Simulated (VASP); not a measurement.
# CrO2 (P6_3/mmc) in VASP: notebook

Runs on CrO2. Level: PBEsol. Tasks: single point.

All numbers are computed with VASP 6.6.1; they aren't measurements. Logs are shortened: lines on timing, memory, paths and dates and some standing lists are left out, and cuts for length are marked.

### Step 1. The cell of the first run

The structure is hexagonal, space group P6_3/mmc (No. 194). The conventional cell has a = 2.588 Å, b = 2.588 Å, c = 10.962 Å, α = 90.00°, β = 90.00°, γ = 120.00°. Cr (site symmetry -6m2) has 6 O at 1.88 Å and 6 Cr at 2.59 Å within 2.6 Å. Within 2.6 Å of O (site symmetry 3m) lie 3 Cr at 1.88 Å and 7 O at 2.30 to 2.59 Å.

### Step 2. Single point, PBEsol

Contents of INCAR:

```
PREC     = Accurate       # precision mode
ENCUT    = 520            # plane-wave cutoff, eV
EDIFF    = 1E-6           # SCF threshold, eV
ISMEAR   = 0              # smearing method
SIGMA    = 0.01           # smearing width, eV
LREAL    = False          # projectors in reciprocal space
LASPH    = True           # aspherical terms in the spheres
NELM     = 60             # most SCF steps
ALGO     = Normal         # electronic algorithm
ISIF     = 2              # what is computed and relaxed
LWAVE    = False          # write WAVECAR
LCHARG   = False          # write CHGCAR
GGA      = PS             # functional
NBANDS   = 33             # bands
```

Contents of KPOINTS:

```
regular mesh
0
Gamma
  18 18 4
```

Contents of POSCAR:

```
CrO2
1.0
    2.5875545350      0.0000000000      0.0000000000
   -1.2937772675      2.2408879610      0.0000000000
    0.0000000000      0.0000000000     10.9624474644
Cr O
2 4
Direct
    0.6666666667      0.3333333333      0.2500000000
    0.3333333333      0.6666666667      0.7500000000
    0.6666666667      0.3333333333      0.6452127640
    0.3333333333      0.6666666667      0.3547872360
    0.6666666667      0.3333333333      0.8547872360
    0.3333333333      0.6666666667      0.1452127640
```

Potentials or basis: VASP PAW PBE potentials, release 64 (Cr_pv, O).

Command:

```
cat potpaw_PBE.64/Cr_pv/POTCAR potpaw_PBE.64/O/POTCAR > POTCAR
mpirun -np 1 vasp_std > vasp.out
```

OUTCAR:

```text
PREC = Accurate
   ENCUT = 520
   EDIFF = 1E-6
   ISMEAR = 0
   LREAL = False
   LASPH = True
   NELM = 60
   ISIF = 2
   GGA = PS

 ion  position               nearest neighbor table
   1  0.667  0.333  0.250-   4 1.88   6 1.88   4 1.88   6 1.88   4 1.88   6 1.88
   2  0.333  0.667  0.750-   3 1.88   5 1.88   3 1.88   5 1.88   3 1.88   5 1.88
   3  0.667  0.333  0.645-   2 1.88   2 1.88   2 1.88
   4  0.333  0.667  0.355-   1 1.88   1 1.88   1 1.88
   5  0.667  0.333  0.855-   2 1.88   2 1.88   2 1.88
   6  0.333  0.667  0.145-   1 1.88   1 1.88   1 1.88

  LATTYP: Found a hexagonal cell.
 ALAT       =     2.5875545350
 C/A-ratio  =     4.2366053801

  Lattice vectors:

 A1 = (   2.5875545350,   0.0000000000,   0.0000000000)
 A2 = (  -1.2937772675,   2.2408879610,   0.0000000000)
 A3 = (   0.0000000000,   0.0000000000,  10.9624474644)

Analysis of symmetry for initial positions (statically):
=====================================================================
 Subroutine PRICEL returns:
 Original cell was already a primitive cell.

 Routine SETGRP: Setting up the symmetry group for a
 hexagonal supercell.

 Subroutine GETGRP returns: Found 24 space group operations
 (whereof 12 operations were pure point group operations)
 out of a pool of 24 trial point group operations.

The static configuration has the point symmetry D_3d.
 The point group associated with its full space group is D_6h.

Analysis of symmetry for dynamics (positions and initial velocities):
=====================================================================
 Subroutine PRICEL returns:
 Original cell was already a primitive cell.

 Routine SETGRP: Setting up the symmetry group for a
 hexagonal supercell.

 Subroutine GETGRP returns: Found 24 space group operations
 (whereof 12 operations were pure point group operations)
 out of a pool of 24 trial point group operations.

The dynamic configuration has the point symmetry D_3d.
 The point group associated with its full space group is D_6h.

 Subroutine INISYM returns: Found 24 space group operations
 (whereof 12 operations are pure point group operations),
 and found     1 'primitive' translations

----------------------------------------------------------------------------------------

                                     Primitive cell

  volume of cell :      63.5649

  direct lattice vectors                    reciprocal lattice vectors
     2.587554535  0.000000000  0.000000000     0.386465285  0.223125836  0.000000000
    -1.293777268  2.240887961  0.000000000     0.000000000  0.446251672  0.000000000
     0.000000000  0.000000000 10.962447464     0.000000000  0.000000000  0.091220506

  length of vectors
     2.587554535  2.587554535 10.962447464     0.446251672  0.446251672  0.091220506

  position of ions in fractional coordinates (direct lattice)
     0.666666667  0.333333333  0.250000000
     0.333333333  0.666666667  0.750000000
     0.666666667  0.333333333  0.645212764
     0.333333333  0.666666667  0.354787236
     0.666666667  0.333333333  0.854787236
     0.333333333  0.666666667  0.145212764

  ion indices of the primitive-cell ions
   primitive index   ion index
                 1           1
                 2           2
                 3           3
                 4           4
                 5           5
                 6           6

----------------------------------------------------------------------------------------

 KPOINTS: regular mesh

Automatic generation of k-mesh.
 Grid dimensions read from file:
 generate k-points for:   18   18    4

 Generating k-lattice:

  Cartesian coordinates                     Fractional coordinates (reciprocal lattice)
     0.021470294  0.012395880  0.000000000     0.055555556 -0.000000000  0.000000000
     0.000000000  0.024791760  0.000000000     0.000000000  0.055555556  0.000000000
     0.000000000  0.000000000  0.022805126     0.000000000  0.000000000  0.250000000

  Length of vectors
     0.024791760  0.024791760  0.022805126

  Shift w.r.t. Gamma in fractional coordinates (k-lattice)
     0.000000000  0.000000000  0.000000000

 Subroutine IBZKPT returns following result:
 ===========================================

 Found    111 irreducible k-points:

 Following reciprocal coordinates:
            Coordinates               Weight
  0.000000  0.000000  0.000000      1.000000
  0.055556  0.000000  0.000000      6.000000
  0.111111  0.000000  0.000000      6.000000
  0.166667  0.000000  0.000000      6.000000
  0.222222  0.000000  0.000000      6.000000
  0.277778  0.000000  0.000000      6.000000
[... 16 lines left out ...]
  0.333333  0.111111  0.000000     12.000000
  0.388889  0.111111  0.000000     12.000000
 [... further k-points ...]
   k-points           NKPTS =    111   k-points in BZ     NKDIM =    111   number of bands    NBANDS=     33
   number of dos      NEDOS =    301   number of ions     NIONS =      6
   total plane-waves  NPLWV =  33600
   dimension x,y,z NGX =    20 NGY =   20 NGZ =   84
   dimension x,y,z NGXF=    40 NGYF=   40 NGZF=  168
   ions per type =               2   4
   NGX,Y,Z   is equivalent  to a cutoff of  12.85, 12.85, 12.74 a.u.
   NGXF,Y,Z  is equivalent  to a cutoff of  25.70, 25.70, 25.48 a.u.
 SYSTEM =  unknown system
   PREC   = accura    normal or accurate (medium, high low for compatibility)
   ISTART =      0    job   : 0-new  1-cont  2-samecut
   ICHARG =      2    charge: 1-file 2-atom 10-const
   ISPIN  =      1    spin polarized calculation?
   LNONCOLLINEAR =      F non collinear calculations
   LSORBIT =      F    spin-orbit coupling
   LASPH  =      T    aspherical Exc in radial PAW
   ENCUT  =  520.0 eV  38.22 Ry    6.18 a.u.   4.81  4.81 20.38*2*pi/ulx,y,z
   NELM   =     60;   NELMIN=  2; NELMDL= -5     # of ELM steps
   EDIFF  = 0.1E-05   stopping-criterion for ELM
   LREAL  =      F    real-space projection
   EDIFFG = 0.1E-04   stopping-criterion for IOM
   NSW    =      0    number of steps for IOM
   IBRION =     -1    ionic relax: 0-MD 1-quasi-New 2-CG
   NFREE  =      0    steps in history (QN), initial steepest desc. (CG)
   ISIF   =      2    stress and relaxation
   ISYM   =      2    0-nonsym 1-usesym 2-fastsym
   POTIM  = 0.5000    time-step for ionic-motion
   TEBEG  =    0.0;   TEEND  =   0.0 temperature during run
   PSTRESS=    0.0 pullay stress
   NELECT =      48.0000    total number of electrons
   NUPDOWN=      -1.0000    fix difference up-down
   EMIN   =  10.00;   EMAX   =-10.00  energy-range for DOS
   EFERMI =   0.00;   METHOD = LEGACY
   ISMEAR =     0;   SIGMA  =   0.01  broadening in eV -4-tet -1-fermi 0-gaus
   EFERMI_NEDOS =   21; number of points for ismear=-14 and -15
   IALGO  =     38    algorithm
   IMIX   =      4    mixing-type and parameters
     AMIX     =   0.40;   BMIX     =  1.00
     AMIX_MAG =   1.60;   BMIX_MAG =  1.00
  volume/ion in A,a.u.               =      10.59        71.49
  Fermi-wavevector in a.u.,A,eV,Ry     =   1.490789  2.817183 30.238294  2.222452
  Thomas-Fermi vector in A             =   2.603526
   LORBIT       =      0    0 simple, 1 ext, 2 COOP (PROOUT), +10 PAW based schemes
   GGA     = PS    functional components
   LHFCALC =     F    Hartree Fock is set to
   AEXX    =    0.0000 exact exchange contribution
   IVDW    =     0    specifies the selected vdW correction
   LEPSILON=     F    determine dielectric tensor
   LRPA    =     F    only Hartree local field effects (RPA)
 non-spin polarized calculation
 Gauss-broadening in eV      SIGMA  =   0.01
  energy-cutoff  :      520.00
  volume of cell :       63.56
 maximum number of plane-waves:      1736
 NGX is ok and might be reduce to    20
   NGX =  9   NGY =  9   NGZ = 41

 number of electron      48.0000019 magnetization

 Free energy of the ion-electron system (eV)
  ---------------------------------------------------
  ext. energy  EPLUGINS =         0.00000000
  ---------------------------------------------------
  free energy    TOTEN  =       -52.26264733 eV

  energy without entropy =      -52.26264733  energy(sigma->0) =      -52.26264733

 E-fermi :   4.3215     XC(G=0): -11.0017

 val. band max:        4.2712539114   @ k =   0.0000   0.0000   0.0000
 cond. band min:       4.5763512247   @ k =   0.3333   0.3333   0.5000
 fundamental gap:      0.3050973133
 Fermi energy:         4.3214957229

 k-point     1 :       0.0000    0.0000    0.0000
  band No.  band energies     occupation
      1     -40.1415      2.00000
      2     -40.1415      2.00000
      3     -39.8663      2.00000
      4     -39.8663      2.00000
      5     -39.8663      2.00000
      6     -39.8663      2.00000
[... 25 lines left out ...]
     32       5.8688      0.00000
     33       9.8900      0.00000

 k-point     2 :       0.0556    0.0000    0.0000
  band No.  band energies     occupation
      1     -40.1370      2.00000
      2     -40.1369      2.00000
      3     -39.8881      2.00000
      4     -39.8881      2.00000
      5     -39.8709      2.00000
      6     -39.8709      2.00000
[... 25 lines left out ...]
     32       5.9350      0.00000
     33       9.8857      0.00000

 k-point     3 :       0.1111    0.0000    0.0000
  band No.  band energies     occupation
      1     -40.1238      2.00000
      2     -40.1238      2.00000
      3     -39.9506      2.00000
      4     -39.9506      2.00000
      5     -39.8841      2.00000
      6     -39.8841      2.00000
[... 25 lines left out ...]
     32       6.1146      0.00000
     33       9.8851      0.00000

 k-point     4 :       0.1667    0.0000    0.0000
  band No.  band energies     occupation
      1     -40.1035      2.00000
      2     -40.1035      2.00000
      3     -40.0455      2.00000
      4     -40.0455      2.00000
      5     -39.9043      2.00000
      6     -39.9043      2.00000
[... 25 lines left out ...]
     32       6.3635      0.00000
     33       9.8868      0.00000

 k-point     5 :       0.2222    0.0000    0.0000
  band No.  band energies     occupation
      1     -40.1605      2.00000
      2     -40.1605      2.00000
      3     -40.0786      2.00000
      4     -40.0786      2.00000
      5     -39.9290      2.00000
      6     -39.9290      2.00000
[... 604 lines left out ...]
 k-point    22 :       0.2778    0.1111    0.0000
  band No.  band energies     occupation
      1     -40.3901      2.00000
      2     -40.3901      2.00000
      3     -40.0203      2.00000
      4     -40.0203      2.00000
      5     -40.0201      2.00000
      6     -40.0201      2.00000
[... 25 lines left out ...]
     32       7.2621      0.00000
     33       9.8886      0.00000

 k-point    23 :       0.3333    0.1111    0.0000
  band No.  band energies     occupation
      1     -40.4678      2.00000
      2     -40.4678      2.00000
      3     -40.0462      2.00000
      4     -40.0461      2.00000
      5     -40.0010      2.00000
      6     -40.0010      2.00000
[... 25 lines left out ...]
     32       7.3749      0.00000
     33       9.8886      0.00000

 k-point    24 :       0.3889    0.1111    0.0000
  band No.  band energies     occupation
      1     -40.5181      2.00000
      2     -40.5181      2.00000
      3     -40.0631      2.00000
      4     -40.0631      2.00000
      5     -39.9884      2.00000
      6     -39.9884      2.00000
[... 25 lines left out ...]
     32       7.4217      0.00000
     33       9.8887      0.00000

 [... further k-points ...]

------------------------ aborting loop because EDIFF is reached ----------------------------------------

  FORCE on cell =-STRESS in cart. coord.  units (eV):
  Direction    XX          YY          ZZ          XY          YZ          ZX
  --------------------------------------------------------------------------------------
  -------------------------------------------------------------------------------------
  Total        0.4414456      0.4414456      0.4753179      0.0000000      0.0000000      0.0000000
  in kB       11.1268075     11.1268075     11.9805723      0.0000000      0.0000000      0.0000000
  external PRESSURE =      11.4113958 kB  Pullay stress =       0.0000000 kB

 VOLUME and BASIS-vectors are now :
 -----------------------------------------------------------------------------
  energy-cutoff  :      520.00
  volume of cell :       63.56
      direct lattice vectors                 reciprocal lattice vectors
     2.587554535  0.000000000  0.000000000     0.386465285  0.223125836  0.000000000
    -1.293777268  2.240887961  0.000000000     0.000000000  0.446251672  0.000000000
     0.000000000  0.000000000 10.962447464     0.000000000  0.000000000  0.091220506

 POSITION                                       TOTAL-FORCE (eV/Angst)
 -----------------------------------------------------------------------------------
      1.29378      0.74696      2.74061         0.000000      0.000000     -0.000000
     -0.00000      1.49393      8.22184        -0.000000      0.000000     -0.000000
      1.29378      0.74696      7.07311        -0.000000      0.000000     -0.121512
     -0.00000      1.49393      3.88934         0.000000     -0.000000      0.121512
      1.29378      0.74696      9.37056         0.000000      0.000000      0.121512
     -0.00000      1.49393      1.59189        -0.000000     -0.000000     -0.121512
 -----------------------------------------------------------------------------------
    total drift:                               -0.000000      0.000000     -0.000000

  FREE ENERGIE OF THE ION-ELECTRON SYSTEM (eV)
  ---------------------------------------------------
  free  energy   TOTEN  =       -52.2626473273 eV

  energy  without entropy=      -52.2626473273  energy(sigma->0) =      -52.26264733
```

Run time: 1.9 min. Hardware: 1 thread of Intel Xeon 6975P-C (Granite Rapids), shared host; peak memory 0.3 GiB.

Results:

- Free energy: -52.2626 eV
- Pressure: 1.1 GPa
- Largest force: 0.122 eV/Å
- Band gap on the k mesh: 0.31 eV (least direct gap 1.57 eV)

Forces on the atoms (eV/Å):
```
Cr   0.000  0.000  0.000
Cr   0.000  0.000  0.000
O    0.000  0.000 -0.122
O    0.000  0.000  0.122
O    0.000  0.000  0.122
O    0.000  0.000 -0.122
```

Caveat: semilocal functionals underestimate gaps, and a narrow one can read as zero; the PAW data sets were made with another functional, which shifts forces and pressure a little; the run has no spin polarisation. Spin polarisation is off, so any magnetic state and its effect on volume and gap are missing.

### Step 3. Single point, PBEsol

Contents of INCAR:

```
SYSTEM = CrO2
PREC     = Accurate       ! precision mode
ENCUT    = 520            ! plane-wave cutoff, eV
EDIFF    = 1E-6           ! SCF threshold, eV
ISMEAR   = -1             ! smearing method
SIGMA    = 0.01           ! smearing width, eV
LREAL    = .FALSE.        ! projectors in reciprocal space
LASPH    = .TRUE.         ! aspherical terms in the spheres
NELM     = 60             ! most SCF steps
ALGO     = Normal         ! electronic algorithm
ISIF     = 2              ! what is computed and relaxed
LWAVE    = .FALSE.        ! write WAVECAR
LCHARG   = .FALSE.        ! write CHGCAR
GGA      = PS             ! functional
NBANDS   = 33             ! bands
```

Contents of KPOINTS:

```
Automatic mesh
0
G
  18 18 4
  0 0 0
```

POSCAR is that of step 2.

Potentials or basis: VASP PAW PBE potentials, release 64 (Cr_pv, O).

Command:

```
cat potpaw_PBE.64/Cr_pv/POTCAR potpaw_PBE.64/O/POTCAR > POTCAR
mpirun -np 1 vasp_std > vasp.out
```

It took 1.9 min on 1 thread of Intel Xeon 6975P-C (Granite Rapids), shared host; peak memory 0.3 GiB.

The run converged. Its results:

```
Free energy            : -52.2626 eV
Pressure               : 1.1 GPa
Largest force          : 0.122 eV/Å
Band gap on the k mesh : 0.31 eV (least direct gap 1.57 eV)
```

Forces in eV/Å, atoms in the order of the input:
```
Cr   0.000  0.000  0.000
Cr   0.000  0.000  0.000
O    0.000  0.000 -0.122
O    0.000  0.000  0.122
O    0.000  0.000  0.122
O    0.000  0.000 -0.122
```

Stress tensor (GPa, compression positive):
```
1.11 0.00 0.00
0.00 1.11 0.00
0.00 0.00 1.20
```

Levels at points of the mesh, in eV from the valence-band top:
| k point | band 21 | band 22 | band 23 | band 24 | band 25 | band 26 | band 27 | band 28 |
| --- | --- | --- | --- | --- | --- | --- | --- | --- |
| (0.00, 0.00, 0.00) | -3.25 | -2.46 | -0.32 | 0.00 | 1.57 | 1.57 | 1.58 | 1.58 |
| (0.50, 0.00, 0.00) | -2.87 | -2.86 | -1.34 | -1.30 | 0.95 | 0.95 | 1.25 | 1.27 |
| (0.00, 0.00, 0.50) | -2.87 | -2.87 | -0.14 | -0.14 | 1.57 | 1.57 | 1.57 | 1.57 |
| (0.50, 0.00, 0.50) | -2.87 | -2.87 | -1.32 | -1.32 | 0.95 | 0.95 | 1.26 | 1.26 |

Caveat: semilocal functionals underestimate gaps, and a narrow one can read as zero; the PAW data sets were made with another functional, which shifts forces and pressure a little; the run has no spin polarisation. A k mesh can miss the band edges.
